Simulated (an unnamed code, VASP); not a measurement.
## BiS4 in VASP and in the unnamed code

```
Bi S
1.0
     6.37807    0.00000    0.00000
     0.00000    6.37807    0.00000
     0.00000    0.00000    4.04246
Bi S
1 4
Direct
  0.00000 0.00000 0.50000
  0.65911 0.00000 0.00000
  0.34089 0.00000 0.00000
  0.00000 0.65911 0.00000
  0.00000 0.34089 0.00000
```

Alike in both runs: functional PBE; k mesh 4 × 4 × 4; occupations gaussian, width 0.1 eV; no spin polarisation.

The unnamed code relaxed the structure, and its values are those at the end. VASP's run is a single point on that final structure, the one shown.

|  | VASP | unnamed code |
| --- | --- | --- |
| version | VASP 6.6.1 | unnamed code |
| potentials or method | VASP PAW PBE potentials, release 64 (Bi_d, S) | scalar-relativistic, plane waves, PAW |
| plane-wave cutoff (eV) | 520 | 420 |
| valence electrons in the cell | 39 | 39 |

|  | VASP | unnamed code | unnamed code less VASP |
| --- | --- | --- | --- |
| gap on the k mesh at the Fermi level (eV) | none | none | - |
| pressure (GPa) | -0.1 | 0.1 | +0.19 |
| rms of the force components (eV/Å) | 0.066 | 0.003 | -0.0628 |

A gap of «none» marks a metal or a gap that the smearing closes.

The k mesh is coarse, so the values compare programs but aren't converged. Spin-orbit coupling is off throughout.

Time and hardware:

|  | VASP | unnamed code |
| --- | --- | --- |
| wall time | not given | 41 s |
| run on | 1 core | 1 thread |
| processor | virtual AMD Turin | Arm Neoverse V1 |
| launch command | `mpirun -np 1 vasp_std > vasp.out` | `dft run input.yaml --threads 1 --pin off --max-ram 2560MiB --backend cpu --events-out ev --progress --plain --runs-dir out` |

Each time is that of a single run on a shared host, so it is rough. The unnamed code's time covers its whole relaxation, of 8 steps. The unnamed code was a development build. These times show the scale of the cost.
